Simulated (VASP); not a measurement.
A run of VASP 6.6.1 is set up as follows.

The input INCAR:

```
PREC = Accurate
ENCUT = 500
EDIFF = 1E-6
ISMEAR = -1
SIGMA = 0.08
LREAL = F
LASPH = T
NELM = 120
ALGO = Normal
ISIF = 2
LWAVE = F
LCHARG = T
LELF = T
LVHAR = T
NBANDS = 12
GGA_COMPAT = F
```

KPOINTS

```
Automatic mesh
0
Gamma
  20 20 20
```

POSCAR

```
Ta
1.0
   -1.3722210969      1.3722210969      1.3722210969
    1.3722210969     -1.3722210969      1.3722210969
    1.3722210969      1.3722210969     -1.3722210969
Ta
1
Direct
    0.0000000000      0.0000000000      0.0000000000
```

Potentials or basis: VASP PAW LDA potentials, release 64 (Ta_pv).

Launch:

```sh
$ cat potpaw_LDA.64/Ta_pv/POTCAR > POTCAR
$ mpirun -np 1 vasp_std > vasp.out
```

(1) Predict the pressure.

(2) Predict the band gap on the k mesh.

## Answers

(1) 298.5 GPa.

(2) zero (an odd number of electrons rules out a gap without spin polarisation).

Caveat: the cell stands under pressure; spin-orbit coupling is left out, which moves the levels of the heavy elements.

Timing: the LDA single point behind this took 28 s of wall time on one MPI rank of Intel Xeon 8481C. The host was shared, so the time is rough.
